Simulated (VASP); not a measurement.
Input of a VASP 6.6.1 run:

Contents of INCAR:

```
SYSTEM = Fe
PREC = Accurate
ENCUT = 600
EDIFF = 1E-6
ISMEAR = -1
SIGMA = 0.1
LREAL = .FALSE.
LASPH = .TRUE.
NELM = 120
ALGO = Normal
ISIF = 2
LWAVE = .FALSE.
LCHARG = .TRUE.
GGA = RE
LELF = .TRUE.
LVHAR = .TRUE.
NBANDS = 15
GGA_COMPAT = .FALSE.
```

The input KPOINTS:

```
regular mesh
0
G
  16 16 9
  0 0 0
```

POSCAR

```
Fe
1.0
    2.5692228997      0.0000000000      0.0000000000
   -1.2846114499      2.2250122991      0.0000000000
    0.0000000000      0.0000000000      4.0631935770
Fe
2
Direct
    0.3333333333      0.6666666667      0.2500000000
    0.6666666667      0.3333333333      0.7500000000
```

Potentials or basis: VASP PAW PBE potentials, release 64 (Fe).

Launch:

```bash
$ cat potpaw_PBE.64/Fe/POTCAR > POTCAR
$ mpirun -np 1 vasp_std > vasp.out
```

Q: Estimate the band gap on the k mesh.

A: Zero (bands 8 and 9 overlap by 1.53 eV).

Q: Predict the pressure.

A: -23.9 GPa.

Stress tensor (GPa, compression positive):
```
-23.58   0.00   0.00
  0.00 -23.58   0.00
  0.00   0.00 -24.57
```

Caveat: the cell stands under tension; the PAW data sets were made with another functional, which shifts forces and pressure a little; the run has no spin polarisation. Spin polarisation is off, so any magnetic state and its effect on volume and gap are missing.

Time and hardware: the revPBE single point behind this (2 atoms in its input) needed 24 s of wall time on one MPI rank of Intel Xeon Platinum 8559C (Emerald Rapids). The host was shared with other jobs, which can slow a run.
